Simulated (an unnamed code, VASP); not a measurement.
# AlZn: VASP beside the unnamed code

```
Al Zn
1.0
     3.14564    0.00000    0.00000
    -1.57282    2.72420    0.00000
     0.00000    0.00000    3.06809
Al Zn
1 1
Direct
  0.00000 0.00000 0.00000
  0.66667 0.33333 0.50000
```

Alike in both runs: task relaxation of cell and atoms; functional PBE; k mesh 6 × 6 × 6; occupations gaussian, width 0.1 eV; no spin polarisation.

```csv
,VASP,unnamed code
version,VASP 6.6.1,unnamed code
potentials or method,"VASP PAW PBE potentials, release 64 (Al, Zn)","scalar-relativistic, plane waves, PAW"
plane-wave cutoff (eV),600,420
valence electrons in the cell,15,15
```

|  | VASP | unnamed code | unnamed code less VASP |
| --- | --- | --- | --- |
| gap on the k mesh at the Fermi level, each at its own relaxed structure (eV) | none | none | - |
| relaxed volume (Å³/atom) | 18.33 | 18.30 | -0.027 |
| relaxed length of the cell vector where the two differ most in proportion (Å) | 3.522 | 3.508 | -0.0141 |

A gap of «none» marks a metal or a gap that the smearing closes.

The k mesh is coarse, so the values compare programs but aren't converged. Noted on VASP's run: the volume moved by over 15 %.

How long it took:

- unnamed code: 11 s of wall time on 1 thread of an Arm Neoverse V1, started by `dft run input.yaml --threads 1 --pin off --max-ram 2560MiB --backend cpu --events-out ev --progress --plain --runs-dir out`.

Each time is that of a single run on a shared host, so it is rough. The unnamed code's time covers its whole relaxation, of 8 steps. The unnamed code was a development build. These times show the scale of the cost.
